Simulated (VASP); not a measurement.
Crystal: Ag.

```
Ag
1.0
     0.00000    2.04275    2.04275
     2.04275    0.00000    2.04275
     2.04275    2.04275    0.00000
Ag
1
Direct
  0.00000 0.00000 0.00000
```

- Program: VASP 6.6.1
- Task: relaxation of volume and atoms at fixed shape
- Functional: LDA
- Potentials or basis: VASP PAW LDA potentials, release 64 (Ag)
- Cutoff: 500 eV
- k mesh: 11 × 11 × 11
- Occupations: methfessel-paxton, width 0.05 eV
- Spin: no spin polarisation

At the start: pressure -7.5 GPa; volume 17.05 Å³/atom.

Problem. How do energy, volume and symmetry change on relaxing?

Solution. Over 3 steps the energy falls by 27.0 meV/atom and the volume is 15.99 Å³/atom (-6.2 %); space group Fm-3m (No. 225, to 0.1 Å) before and after.

Step by step:
```csv
step,energy change (eV),largest force (eV/Å),pressure (GPa),volume (Å³)
1,0.0000,0.0000,-7.55,17.05
2,-0.0053,0.0000,8.82,15.14
3,-0.0270,0.0000,-0.07,15.99
```

Final structure:
```cif
data_structure
_symmetry_space_group_name_H-M 'P 1'
_symmetry_Int_Tables_number 1
_cell_length_a 2.8277
_cell_length_b 2.8277
_cell_length_c 2.8277
_cell_angle_alpha 60.000
_cell_angle_beta 60.000
_cell_angle_gamma 60.000
_cell_volume 15.99
loop_
_atom_site_label
_atom_site_type_symbol
_atom_site_fract_x
_atom_site_fract_y
_atom_site_fract_z
_atom_site_occupancy
Ag1 Ag 0.00000 0.00000 0.00000 1
```

The LDA cell relaxation behind this needed 32 s of wall time on one MPI rank of Intel Xeon 8481C. Command: `mpirun -np 1 vasp_std > vasp.out`. The host was shared, so the time is rough.
